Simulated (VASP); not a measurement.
Nb2Sb3F:

```
Nb Sb F
1.0
     6.13165    0.00000    0.00000
    -3.06582    5.31016    0.00000
     0.00000    0.00000    4.04400
Nb Sb F
2 3 1
Direct
  0.66667 0.33333 0.00000
  0.33333 0.66667 0.00000
  0.50000 0.50000 0.50000
  0.50000 0.00000 0.50000
  0.00000 0.50000 0.50000
  0.00000 0.00000 0.00000
```

The cell was generated, and may not be a known phase.

```yaml
Program: VASP 6.6.1
Task: relaxation of cell and atoms
Functional: PBE
Potentials_or_basis: VASP PAW PBE potentials, release 64 (Nb_sv, Sb, F)
Cutoff: 600 eV
k_mesh: 2 × 2 × 3
Occupations: gaussian, width 0.15 eV
Spin: no spin polarisation
```

At the start: pressure 13.4 GPa; volume 21.95 Å³/atom.

Task: Where does the relaxation end?

Result: Over 7 steps the energy falls by 132.8 meV/atom and the volume is 24.06 Å³/atom (+9.6 %); space group P6/mmm (No. 191, to 0.1 Å) before and after.

The path:
| step | energy change (eV) | largest force (eV/Å) | pressure (GPa) | volume (Å³) |
| --- | --- | --- | --- | --- |
| 1 | 0.0000 | 0.0000 | 13.40 | 131.67 |
| 2 | 0.1438 | 0.0000 | -9.75 | 169.33 |
| 3 | -0.7635 | 0.0000 | -1.07 | 147.93 |
| 4 | -0.7645 | 0.0000 | -0.74 | 147.42 |
| 5 | -0.7645 | 0.0000 | -0.54 | 147.10 |
| 6 | -0.7904 | 0.0000 | -0.23 | 145.50 |
| 7 | -0.7967 | 0.0000 | 0.03 | 144.33 |

Final structure:
```
Nb Sb F
1.0
     6.16950    0.00000    0.00000
    -3.08475    5.34295    0.00000
     0.00000    0.00000    4.37862
Nb Sb F
2 3 1
Cartesian
  3.0848 1.7810 4.3786
  0.0000 3.5620 0.0000
  1.5424 2.6715 2.1893
  0.0000 5.3429 2.1893
  -1.5424 2.6715 2.1893
  -3.0848 5.3429 0.0000
```

Caveat: the k points lie up to 0.59 Å⁻¹ apart in the final cell.

Time and hardware: the PBE cell relaxation behind this (6 atoms in its input) took 5.5 min on one MPI rank of Intel Xeon 8481C. Command: `mpirun -np 1 vasp_std > vasp.out`. The host was shared with other jobs, which can slow a run.
